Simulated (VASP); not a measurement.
Here is a VASP 6.6.1 calculation.

INCAR

```
ALGO = Normal ; EDIFF = 1E-8
ENCUT = 600 ; GGA = PS
IBRION = 6 ; ISIF = 3
ISMEAR = 0 ; LASPH = True
LCHARG = False ; LREAL = False
LWAVE = False ; NBANDS = 19
NELM = 100 ; NFREE = 2
NSW = 1 ; POTIM = 0.015
PREC = Accurate ; SIGMA = 0.01
```

File KPOINTS:

```
k-points
0
Gamma
  6 6 6
```

The input POSCAR:

```
SrCl2
1.0
    0.0000000000      3.3561291354      3.3561291354
    3.3561291354      0.0000000000      3.3561291354
    3.3561291354      3.3561291354      0.0000000000
Sr Cl
1 2
Direct
    0.0000000000      0.0000000000      0.0000000000
    0.2500000000      0.2500000000      0.2500000000
    0.7500000000      0.7500000000      0.7500000000
```

Potentials or basis: VASP PAW PBE potentials, release 64 (Sr_sv, Cl).

The run is started by

```bash
$ cat potpaw_PBE.64/Sr_sv/POTCAR potpaw_PBE.64/Cl/POTCAR > POTCAR
$ mpirun -np 1 vasp_std > vasp.out
```

**Question.** Predict the elastic constants C11, C12, C44.

**Answer.** 97, 37, 12 GPa.

**Question.** Estimate the Voigt bulk modulus.

**Answer.** 57 GPa.

**Question.** Estimate the highest phonon frequency at Γ, LO-TO splitting left out.

**Answer.** 210 cm⁻¹.

Phonon frequencies in cm⁻¹ (negative: imaginary):
| q point | frequencies |
| --- | --- |
| (0.000, 0.000, 0.000) | 0 0 0 176 176 176 210 210 210 |

Pressure term: the cell is under a pressure of 4.3 GPa, the mean of the first three numbers on the first "in kB" line of OUTCAR. With IBRION = 6, VASP's tables follow a convention in which the nine constants of the upper-left block (C11, C12, …, C33) lack the cell's pressure, while stability, moduli and sound speeds follow from the slopes of stress against strain, which include it. So 4.3 GPa was added to those nine, and the others, such as C44, are unchanged. That makes C11 97 GPa in place of 92, and the Voigt bulk modulus 57 GPa in place of 52.

Caveat: the cell is under stress, which shifts elastic constants; the PAW data sets were made with another functional, which shifts forces and pressure a little.

Run time: the PBEsol elastic-constant run behind this (3 atoms in its input) needed 14 min of wall time on one MPI rank of Intel Xeon Platinum 8488C (Sapphire Rapids). The host was shared, so the time is rough.
